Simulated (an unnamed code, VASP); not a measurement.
## One calculation of Si2Ge, two programs

POSCAR

```
Si2Ge
1.0
    0.0000000000      2.8545571171      2.8545571171
    2.8545571171      0.0000000000      2.8545571171
    2.8545571171      2.8545571171      0.0000000000
Si Ge
2 1
Direct
    0.2500000000      0.2500000000      0.2500000000
    0.7500000000      0.7500000000      0.7500000000
    0.0000000000      0.0000000000      0.0000000000
```

The input INCAR.step1:

```
ALGO = Normal
EDIFF = 1E-4
ENCUT = 600
GGA = PE
ISMEAR = 0
LASPH = True
LCHARG = False
LREAL = False
LWAVE = True
NELM = 80
PREC = Accurate
SIGMA = 0.1
```

Contents of INCAR.step2:

```
ALGO = Normal
EDIFF = 1E-6
EDIFFG = -0.04
ENCUT = 600
IBRION = 2
ISIF = 3
ISMEAR = 0
ISTART = 1
LASPH = True
LCHARG = False
LMIXTAU = True
LREAL = False
LWAVE = False
METAGGA = R2SCAN
NELM = 80
NSW = 90
PREC = Accurate
SIGMA = 0.1
```

Contents of KPOINTS:

```
k-points
0
Gamma
  6 6 6
```

Input for the unnamed code:

```yaml
crystal:
  lattice:
    - [0.0, 2.8545571171, 2.8545571171]
    - [2.8545571171, 0.0, 2.8545571171]
    - [2.8545571171, 2.8545571171, 0.0]
  atoms:
    - { symbol: Si, position: [0.25, 0.25, 0.25] }
    - { symbol: Si, position: [0.75, 0.75, 0.75] }
    - { symbol: Ge, position: [0.0, 0.0, 0.0] }
basis:
  ecutwfc: 500
kpoints:
  mp_grid: { grid: [6, 6, 6] }
hamiltonian:
  xc: r2scan
scf:
  occupations: { method: gaussian, width: 0.1 }
  lower_state_search: "off"
output:
  forces: true
  stress: true
  eigenvalues: true
relax:
  adjacent_minimum: "off"
  f_tol: 0.04
  max_steps: 70
  cell: { stress_tol: 0.4 }
```

Alike in both runs: task relaxation of cell and atoms; functional r2SCAN; k mesh 6 × 6 × 6; occupations gaussian, width 0.1 eV; no spin polarisation.

```csv
,VASP,unnamed code
version,VASP 6.6.1,unnamed code
potentials or method,"VASP PAW PBE potentials, release 64 (Si, Ge_d), cutoff 600 eV","scalar-relativistic, plane waves, PAW"
valence electrons in the cell,22,22
```

|  | VASP | unnamed code | unnamed code less VASP |
| --- | --- | --- | --- |
| gap on the k mesh at the Fermi level, each at its own relaxed structure (eV) | none | none | - |
| relaxed volume (Å³/atom) | 18.93 | 18.94 | +0.012 |
| relaxed cell length with the largest relative difference (Å) | 4.314 | 4.315 | +0.0009 |

VASP's potentials were made for PBE, not for r2SCAN. A gap of «none» marks a metal or a gap that the smearing closes.

Noted on VASP's run: the volume moved by over 15 %.

Cost of the runs:

|  | unnamed code | VASP |
| --- | --- | --- |
| wall time | 28 s | not given |
| run on | 1 thread | 1 core |
| processor | Intel Xeon Platinum 8259CL (Skylake/Cascade Lake) | Intel Xeon 6975P-C (Granite Rapids) |
| launch command | `dft run input.yaml --threads 1 --pin off --max-ram 2560MiB --backend cpu --events-out ev --progress --plain --runs-dir out` | `mpirun -np 1 vasp_std > vasp.out` |

Each time is that of a single run on a host shared with other jobs, which can slow it. The unnamed code's time covers its whole relaxation, of 6 steps. The unnamed code was a development build. These times show the scale of the cost.
